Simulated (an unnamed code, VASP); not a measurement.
## Two plane-wave programs on FeO

```xyz
2
Lattice="0.0000 2.1554 2.1554 2.1554 0.0000 2.1554 2.1554 2.1554 0.0000" Properties=species:S:1:pos:R:3 pbc="T T T"
Fe    0.0000    0.0000    0.0000
O     2.1554    2.1554    2.1554
```

Alike in both runs: task single point; functional PBE; k mesh 11 × 11 × 11; occupations fermi-dirac, width 0.05 eV; collinear spin.

|  | VASP | unnamed code |
| --- | --- | --- |
| version | VASP 6.6.1 | unnamed code |
| potentials or method | VASP PAW PBE potentials, release 64 (Fe_sv, O_h) | unnamed-code PAW |
| plane-wave cutoff (eV) | 1340 | 420 |
| valence electrons in the cell | 22 | 22 |

|  | VASP | unnamed code | unnamed code less VASP |
| --- | --- | --- | --- |
| gap on the k mesh at the Fermi level (eV) | none | none | - |
| pressure (GPa) | -1.0 | -0.2 | +0.81 |
| net moment per atom (μB) | 2.00 | 2.00 | 0.000 |
| size of the moment on the site where the two differ most (μB) | 0.23 | 0.32 | +0.089 |

Site moments also hang on the region over which each program counts them. A gap of «none» marks a metal or a gap that the smearing closes.

How long it took:

- unnamed code: 3.9 s of wall time on 2 threads of an Intel Xeon Platinum 8175M (Skylake/Cascade Lake), started by `dft run input.yaml --threads 2 --pin off --max-ram 5120MiB --backend cpu --events-out ev --progress --plain --runs-dir out`.

Each time is that of a single run on a host shared with other jobs, which can slow it. A run may also have computed things that aren't shown. The unnamed code was a development build. These times show the scale of the cost.
